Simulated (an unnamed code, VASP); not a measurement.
**Two plane-wave programs on Ta**

```
Ta
1.0
     2.90037    0.00000    0.00000
    -1.45019    2.51180    0.00000
     0.00000    0.00000    5.16627
Ta
2
Direct
  0.33333 0.66667 0.25000
  0.66667 0.33333 0.75000
```

Alike in both runs: functional PBEsol; k mesh 11 × 11 × 5; occupations fermi-dirac, width 0.05 eV; non-collinear spin, spin-orbit coupling.

|  | VASP | unnamed code |
| --- | --- | --- |
| version | VASP 6.6.1 | unnamed code |
| potentials or method | VASP PAW PBE potentials, release 64 (Ta_sv_GW) | unnamed-code PAW |
| plane-wave cutoff (eV) | 500 | 420 |
| valence electrons in the cell | 26 | 26 |
| task | single point | band structure |

The unnamed code gave:

| Item | Value |
| --- | --- |
| pressure (GPa) | -7.5 |
| traceless stress, the component that is largest in VASP (GPa) | 0.54 |

Question: Estimate VASP's values.

Answer: Pressure (GPa): -8.7; traceless stress, the component that is largest in VASP (GPa): 0.85.

VASP's potentials were made for PBE, not for PBEsol.

How long it took:

- unnamed code: 15 s of wall time on 2 threads of an Arm Neoverse V2, started by `dft run input.yaml --threads 2 --pin off --max-ram 5632MiB --backend cpu --events-out ev --progress --plain --runs-dir out`.

Each time is that of a single run on a shared host, so it is rough. A run may also have computed things that aren't shown. The unnamed code was a development build.
